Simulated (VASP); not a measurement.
# AlCo (Pm-3m) in VASP: single point with PBE

Aim: the single point of AlCo with PBE.

Program: VASP 6.6.1. These are calculated values, not measurements. Logs are shortened: lines on timing, memory, paths and dates and some standing lists are left out, and cuts for length are marked.

## Step 1: The cell of the first run

The structure is cubic, space group Pm-3m (No. 221). Conventional cell: a = 2.852 Å, b = 2.852 Å, c = 2.852 Å, α = 90.00°, β = 90.00°, γ = 90.00°. Al (site symmetry m-3m) has 8 Co at 2.47 Å and 6 Al at 2.85 Å within 3.3 Å. Co (site symmetry m-3m) has 8 Al at 2.47 Å and 6 Co at 2.85 Å within 3.3 Å.

## Step 2: Single point, PBE

File POSCAR:

```
AlCo
1.0
    2.8519024034      0.0000000000      0.0000000000
    0.0000000000      2.8519024034      0.0000000000
    0.0000000000      0.0000000000      2.8519024034
Al Co
1 1
Direct
    0.0000000000      0.0000000000      0.0000000000
    0.5000000000      0.5000000000      0.5000000000
```

File INCAR.step1:

```
SYSTEM = AlCo
ALGO = Normal ; EDIFF = 1E-7
ENCUT = 520 ; GGA = PE
ISIF = 2 ; ISMEAR = 0
LASPH = .True. ; LCHARG = .True.
LMAXMIX = 4 ; LREAL = .False.
LWAVE = .False. ; NBANDS = 13
NELM = 60 ; PREC = Accurate
SIGMA = 0.1
```

File KPOINTS.step1:

```
k-points
0
Gamma
  14 14 14
  0 0 0
```

File INCAR.step2:

```
SYSTEM = AlCo
ALGO = Normal ; EDIFF = 1E-7
ENCUT = 520 ; GGA = PE
ICHARG = 11 ; ISIF = 2
ISMEAR = -5 ; LASPH = .True.
LCHARG = .False. ; LMAXMIX = 4
LORBIT = 11 ; LREAL = .False.
LWAVE = .False. ; NEDOS = 1001
NELM = 60 ; PREC = Accurate
SIGMA = 0.1
```

File KPOINTS.step2:

```
k-points
0
Gamma
  21 21 21
  0 0 0
```

Potentials or basis: VASP PAW PBE potentials, release 64 (Al, Co).

On the command line:

```
$ cat potpaw_PBE.64/Al/POTCAR potpaw_PBE.64/Co/POTCAR > POTCAR
$ cp INCAR.step1 INCAR
$ cp KPOINTS.step1 KPOINTS
$ mpirun -np 1 vasp_std > vasp.out
$ cp INCAR.step2 INCAR
$ cp KPOINTS.step2 KPOINTS
$ mpirun -np 1 vasp_std > vasp.out
```

OUTCAR:

```text
SYSTEM = AlCo
   EDIFF = 1E-7
   ENCUT = 520
   GGA = PE
   ICHARG = 11
   ISIF = 2
   ISMEAR = -5
   LASPH = .True.
   LORBIT = 11
   LREAL = .False.
   NELM = 60
   PREC = Accurate

 ion  position               nearest neighbor table
   1  0.000  0.000  0.000-   2 2.47   2 2.47   2 2.47   2 2.47   2 2.47   2 2.47   2 2.47   2 2.47

   2  0.500  0.500  0.500-   1 2.47   1 2.47   1 2.47   1 2.47   1 2.47   1 2.47   1 2.47   1 2.47

  LATTYP: Found a simple cubic cell.
 ALAT       =     2.8519024034

  Lattice vectors:

 A1 = (   2.8519024034,   0.0000000000,   0.0000000000)
 A2 = (   0.0000000000,   2.8519024034,   0.0000000000)
 A3 = (   0.0000000000,   0.0000000000,   2.8519024034)

Analysis of symmetry for initial positions (statically):
=====================================================================
 Subroutine PRICEL returns:
 Original cell was already a primitive cell.

 Routine SETGRP: Setting up the symmetry group for a
 simple cubic supercell.

 Subroutine GETGRP returns: Found 48 space group operations
 (whereof 48 operations were pure point group operations)
 out of a pool of 48 trial point group operations.

The static configuration has the point symmetry O_h .

Analysis of symmetry for dynamics (positions and initial velocities):
=====================================================================
 Subroutine PRICEL returns:
 Original cell was already a primitive cell.

 Routine SETGRP: Setting up the symmetry group for a
 simple cubic supercell.

 Subroutine GETGRP returns: Found 48 space group operations
 (whereof 48 operations were pure point group operations)
 out of a pool of 48 trial point group operations.

The dynamic configuration has the point symmetry O_h .

 Subroutine INISYM returns: Found 48 space group operations
 (whereof 48 operations are pure point group operations),
 and found     1 'primitive' translations

----------------------------------------------------------------------------------------

                                     Primitive cell

  volume of cell :      23.1955

  direct lattice vectors                    reciprocal lattice vectors
     2.851902403  0.000000000  0.000000000     0.350643135  0.000000000  0.000000000
     0.000000000  2.851902403  0.000000000     0.000000000  0.350643135  0.000000000
     0.000000000  0.000000000  2.851902403     0.000000000  0.000000000  0.350643135

  length of vectors
     2.851902403  2.851902403  2.851902403     0.350643135  0.350643135  0.350643135

  position of ions in fractional coordinates (direct lattice)
     0.000000000  0.000000000  0.000000000
     0.500000000  0.500000000  0.500000000

  ion indices of the primitive-cell ions
   primitive index   ion index
                 1           1
                 2           2

----------------------------------------------------------------------------------------

 KPOINTS: k-points

Automatic generation of k-mesh.
 Grid dimensions read from file:
 generate k-points for:   21   21   21

 Generating k-lattice:

  Cartesian coordinates                     Fractional coordinates (reciprocal lattice)
     0.016697292  0.000000000  0.000000000     0.047619048  0.000000000  0.000000000
     0.000000000  0.016697292  0.000000000     0.000000000  0.047619048  0.000000000
     0.000000000  0.000000000  0.016697292     0.000000000  0.000000000  0.047619048

  Length of vectors
     0.016697292  0.016697292  0.016697292

  Shift w.r.t. Gamma in fractional coordinates (k-lattice)
     0.000000000  0.000000000  0.000000000

 TETIRR: Found   4601 inequivalent tetrahedra from    55566

 Subroutine IBZKPT returns following result:
 ===========================================

 Found    286 irreducible k-points:

 Following reciprocal coordinates:
            Coordinates               Weight
  0.000000  0.000000  0.000000      1.000000
  0.047619  0.000000  0.000000      6.000000
  0.095238  0.000000  0.000000      6.000000
  0.142857  0.000000  0.000000      6.000000
  0.190476  0.000000  0.000000      6.000000
  0.238095  0.000000  0.000000      6.000000
[... 16 lines left out ...]
  0.142857  0.095238  0.000000     24.000000
  0.190476  0.095238  0.000000     24.000000
 [... further k-points ...]
   k-points           NKPTS =    286   k-points in BZ     NKDIM =    286   number of bands    NBANDS=     10
   number of dos      NEDOS =   1001   number of ions     NIONS =      2
   total plane-waves  NPLWV =  13824
   dimension x,y,z NGX =    24 NGY =   24 NGZ =   24
   dimension x,y,z NGXF=    48 NGYF=   48 NGZF=   48
   ions per type =               1   1
   NGX,Y,Z   is equivalent  to a cutoff of  13.99, 13.99, 13.99 a.u.
   NGXF,Y,Z  is equivalent  to a cutoff of  27.98, 27.98, 27.98 a.u.
 SYSTEM =  AlCo
   PREC   = accura    normal or accurate (medium, high low for compatibility)
   ISTART =      0    job   : 0-new  1-cont  2-samecut
   ICHARG =     11    charge: 1-file 2-atom 10-const
   ISPIN  =      1    spin polarized calculation?
   LNONCOLLINEAR =      F non collinear calculations
   LSORBIT =      F    spin-orbit coupling
   LASPH  =      T    aspherical Exc in radial PAW
   ENCUT  =  520.0 eV  38.22 Ry    6.18 a.u.   5.30  5.30  5.30*2*pi/ulx,y,z
   NELM   =     60;   NELMIN=  2; NELMDL=  0     # of ELM steps
   EDIFF  = 0.1E-06   stopping-criterion for ELM
   LREAL  =      F    real-space projection
   EDIFFG = 0.1E-05   stopping-criterion for IOM
   NSW    =      0    number of steps for IOM
   IBRION =     -1    ionic relax: 0-MD 1-quasi-New 2-CG
   NFREE  =      0    steps in history (QN), initial steepest desc. (CG)
   ISIF   =      2    stress and relaxation
   ISYM   =      2    0-nonsym 1-usesym 2-fastsym
   POTIM  = 0.5000    time-step for ionic-motion
   TEBEG  =    0.0;   TEEND  =   0.0 temperature during run
   PSTRESS=    0.0 pullay stress
   NELECT =      12.0000    total number of electrons
   NUPDOWN=      -1.0000    fix difference up-down
   EMIN   =  10.00;   EMAX   =-10.00  energy-range for DOS
   EFERMI =   0.00;   METHOD = LEGACY
   ISMEAR =    -5;   SIGMA  =   0.10  broadening in eV -4-tet -1-fermi 0-gaus
   EFERMI_NEDOS =   21; number of points for ismear=-14 and -15
   IALGO  =     38    algorithm
   IMIX   =      4    mixing-type and parameters
     AMIX     =   0.40;   BMIX     =  1.00
     AMIX_MAG =   1.60;   BMIX_MAG =  1.00
  volume/ion in A,a.u.               =      11.60        78.27
  Fermi-wavevector in a.u.,A,eV,Ry     =   1.314218  2.483511 23.499543  1.727168
  Thomas-Fermi vector in A             =   2.444486
   LORBIT       =     11    0 simple, 1 ext, 2 COOP (PROOUT), +10 PAW based schemes
   GGA     = PE    functional components
   LHFCALC =     F    Hartree Fock is set to
   AEXX    =    0.0000 exact exchange contribution
   IVDW    =     0    specifies the selected vdW correction
   LEPSILON=     F    determine dielectric tensor
   LRPA    =     F    only Hartree local field effects (RPA)
 non-spin polarized calculation
 Fermi weights with tetrahedron method with Bloechl corrections
  energy-cutoff  :      520.00
  volume of cell :       23.20
 maximum number of plane-waves:       647
 NGX is ok and might be reduce to    24

 number of electron      11.9999996 magnetization

 Free energy of the ion-electron system (eV)
  ---------------------------------------------------
  ext. energy  EPLUGINS =         0.00000000
  ---------------------------------------------------
  free energy    TOTEN  =       -11.98876611 eV

  energy without entropy =      -11.98876611  energy(sigma->0) =      -11.98876611

 E-fermi :  10.5691     XC(G=0): -12.2554

 val. band max:       10.6098471661   @ k =   0.4762   0.3333   0.3333
 cond. band min:      10.5530872853   @ k =   0.4286   0.4286   0.3333
 fundamental gap:     -0.0567598807
 Fermi energy:        10.5690677767

 k-point     1 :       0.0000    0.0000    0.0000
  band No.  band energies     occupation
      1      -0.5131      2.00000
      2       7.5978      2.00000
      3       7.5978      2.00000
      4       9.7072      2.00000
      5       9.7072      2.00000
      6       9.7072      2.00000
      7      16.5028      0.00000
      8      16.5028      0.00000
      9      16.5028      0.00000
     10      19.2735      0.00000

 k-point     2 :       0.0476    0.0000    0.0000
  band No.  band energies     occupation
      1      -0.4702      2.00000
      2       7.5941      2.00000
      3       7.6098      2.00000
      4       9.6837      2.00000
      5       9.6837      2.00000
      6       9.7096      2.00000
      7      16.0321      0.00000
      8      16.5632      0.00000
      9      16.5632      0.00000
     10      19.2681      0.00000

 k-point     3 :       0.0952    0.0000    0.0000
  band No.  band energies     occupation
      1      -0.3416      2.00000
      2       7.5776      2.00000
      3       7.6450      2.00000
      4       9.6168      2.00000
      5       9.6168      2.00000
      6       9.7168      2.00000
      7      15.0799      0.00000
      8      16.7410      0.00000
      9      16.7410      0.00000
     10      19.2518      0.00000

 k-point     4 :       0.1429    0.0000    0.0000
  band No.  band energies     occupation
      1      -0.1284      2.00000
      2       7.5313      2.00000
      3       7.7008      2.00000
      4       9.5159      2.00000
      5       9.5159      2.00000
      6       9.7279      2.00000
      7      14.0469      0.00000
      8      17.0271      0.00000
      9      17.0271      0.00000
     10      19.2252      0.00000

 k-point     5 :       0.1905    0.0000    0.0000
  band No.  band energies     occupation
      1       0.1678      2.00000
      2       7.4247      2.00000
      3       7.7733      2.00000
      4       9.3938      2.00000
      5       9.3938      2.00000
      6       9.7422      2.00000
      7      13.0746      0.00000
      8      17.4096      0.00000
      9      17.4096      0.00000
     10      19.1889      0.00000

 k-point     6 :       0.2381    0.0000    0.0000
  band No.  band energies     occupation
      1       0.5446      2.00000
      2       7.2149      2.00000
      3       7.8567      2.00000
      4       9.2638      2.00000
      5       9.2638      2.00000
      6       9.7583      2.00000
      7      12.2405      0.00000
      8      17.8762      0.00000
      9      17.8762      0.00000
     10      19.1448      0.00000
[... 183 lines left out ...]
 k-point    21 :       0.4762    0.0476    0.0000
  band No.  band energies     occupation
      1       3.5055      2.00000
      2       4.2658      2.00000
      3       8.1915      2.00000
      4       8.8246      2.00000
      5       8.8449      2.00000
      6       9.7981      2.00000
      7      10.7281      0.00000
      8      18.7594      0.00000
      9      20.6762      0.00000
     10      21.0680      0.00000

 k-point    22 :       0.0952    0.0952    0.0000
  band No.  band energies     occupation
      1      -0.1711      2.00000
      2       7.6033      2.00000
      3       7.6541      2.00000
      4       9.5160      2.00000
      5       9.6055      2.00000
      6       9.6501      2.00000
      7      15.0267      0.00000
      8      15.5630      0.00000
      9      16.9758      0.00000
     10      19.9032      0.00000

 k-point    23 :       0.1429    0.0952    0.0000
  band No.  band energies     occupation
      1       0.0409      2.00000
      2       7.5779      2.00000
      3       7.6985      2.00000
      4       9.4054      2.00000
      5       9.5208      2.00000
      6       9.6481      2.00000
      7      14.1719      0.00000
      8      15.6194      0.00000
      9      17.2583      0.00000
     10      20.0260      0.00000

 k-point    24 :       0.1905    0.0952    0.0000
  band No.  band energies     occupation
      1       0.3351      2.00000
      2       7.4843      2.00000
      3       7.7702      2.00000
      4       9.2761      2.00000
      5       9.4030      2.00000
      6       9.6615      2.00000
      7      13.2148      0.00000
      8      15.9096      0.00000
      9      17.6365      0.00000
     10      20.0717      0.00000

 [... further k-points ...]

------------------------ aborting loop because EDIFF is reached ----------------------------------------

  FORCE on cell =-STRESS in cart. coord.  units (eV):
  Direction    XX          YY          ZZ          XY          YZ          ZX
  --------------------------------------------------------------------------------------
  -------------------------------------------------------------------------------------
  Total       -0.1955345     -0.1955345     -0.1955345     -0.0000000      0.0000000     -0.0000000
  in kB      -13.5060986    -13.5060986    -13.5060986     -0.0000000      0.0000000     -0.0000000
  external PRESSURE =     -13.5060986 kB  Pullay stress =       0.0000000 kB

 VOLUME and BASIS-vectors are now :
 -----------------------------------------------------------------------------
  energy-cutoff  :      520.00
  volume of cell :       23.20
      direct lattice vectors                 reciprocal lattice vectors
     2.851902403  0.000000000  0.000000000     0.350643135  0.000000000  0.000000000
     0.000000000  2.851902403  0.000000000     0.000000000  0.350643135  0.000000000
     0.000000000  0.000000000  2.851902403     0.000000000  0.000000000  0.350643135

 POSITION                                       TOTAL-FORCE (eV/Angst)
 -----------------------------------------------------------------------------------
      0.00000      0.00000      0.00000         0.000000      0.000000      0.000000
      1.42595      1.42595      1.42595         0.000000      0.000000      0.000000
 -----------------------------------------------------------------------------------
    total drift:                                0.000000     -0.000000     -0.000000

  FREE ENERGIE OF THE ION-ELECTRON SYSTEM (eV)
  ---------------------------------------------------
  free  energy   TOTEN  =       -11.9887661117 eV

  energy  without entropy=      -11.9887661117  energy(sigma->0) =      -11.98876611

 total charge

# of ion       s       p       d       tot
------------------------------------------
    1        0.394   0.427   0.000   0.822
    2        0.433   0.507   7.504   8.444
--------------------------------------------------
tot          0.827   0.934   7.504   9.265
```

Wall time 2.2 min (1 thread of Intel Xeon 8259CL, shared host); peak memory 0.2 GiB.

Results:

```yaml
Valence_electrons_inside_the_program's_atomic_spheres: Al 0.82; Co 8.44
```

Levels at points of the mesh, in eV from the Fermi level:
| k point | band 2 | band 3 | band 4 | band 5 | band 6 | band 7 | band 8 | band 9 | band 10 |
| --- | --- | --- | --- | --- | --- | --- | --- | --- | --- |
| (0.00, 0.00, 0.00) | -2.97 | -2.97 | -0.86 | -0.86 | -0.86 | 5.93 | 5.93 | 5.93 | 8.70 |

Caveat: the run has no spin polarisation; tetrahedron occupations give inexact forces and stress in metals. Spin polarisation is off, so any magnetic state and its effect on volume and gap are missing.
